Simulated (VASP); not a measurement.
Set up this calculation in VASP 6.6.1, as the native input.

```yaml
Task: single point
Functional: r2SCAN
Potentials_or_basis: VASP PAW PBE potentials, release 64 (Al, Cu)
Cutoff: 520 eV
k_mesh: 16 × 16 × 6
Occupations: gaussian, width 0.1 eV
Spin: no spin polarisation
Dipole_correction: no
Further_INCAR_settings: ALGO = Normal; EDIFF = 1e-06; NBANDS = 18
```

The system is Al3Cu.

```xyz
4
Lattice="2.8006 0.0000 0.0000 0.0000 2.8006 0.0000 0.0000 0.0000 7.6739" Properties=species:S:1:pos:R:3 pbc="T T T"
Al    0.0000    0.0000    3.8370
Al    1.4003    1.4003    1.6986
Al    1.4003    1.4003    5.9753
Cu    0.0000    0.0000    0.0000
```

The input as run:

POSCAR

```
Al3Cu
1.0
    2.8006079967      0.0000000000      0.0000000000
    0.0000000000      2.8006079967      0.0000000000
    0.0000000000      0.0000000000      7.6739216991
Al Cu
3 1
Direct
    0.0000000000      0.0000000000      0.5000000000
    0.5000000000      0.5000000000      0.2213437991
    0.5000000000      0.5000000000      0.7786562009
    0.0000000000      0.0000000000      0.0000000000
```

INCAR.step1

```
PREC = Accurate
ENCUT = 520
ISMEAR = 0
SIGMA = 0.1
LREAL = False
LASPH = True
NELM = 80
NBANDS = 18
GGA = PE
ALGO = Normal
EDIFF = 1E-4
LWAVE = True
LCHARG = False
```

INCAR.step2

```
PREC = Accurate
ENCUT = 520
EDIFF = 1E-6
ISMEAR = 0
SIGMA = 0.1
LREAL = False
LASPH = True
NELM = 80
ALGO = Normal
ISIF = 2
LWAVE = False
LCHARG = True
METAGGA = R2SCAN
LMIXTAU = True
LELF = True
LVHAR = True
NBANDS = 18
ISTART = 1
```

KPOINTS

```
regular mesh
0
Gamma
  16 16 6
```

Potentials or basis: VASP PAW PBE potentials, release 64 (Al, Cu).

The run is started by

```sh
$ cat potpaw_PBE.64/Al/POTCAR potpaw_PBE.64/Cu/POTCAR > POTCAR
$ cp INCAR.step1 INCAR
$ mpirun -np 1 vasp_std > vasp.out
$ cp INCAR.step2 INCAR
$ mpirun -np 1 vasp_std > vasp.out
```

It gave:

| Property | Result |
| --- | --- |
| Pressure | -3.2 GPa |
| Largest force | 0.018 eV/Å |
| Band gap on the k mesh | zero (bands 10 and 11 overlap by 6.30 eV) |

Caveat: the cell stands under tension; the PAW data sets were made with another functional, which shifts forces and pressure a little.

Wall time 4.8 min on 1 thread of Intel(R) Xeon(R) 6975P-C (Granite Rapids) (shared host), peak memory 0.32 GiB.
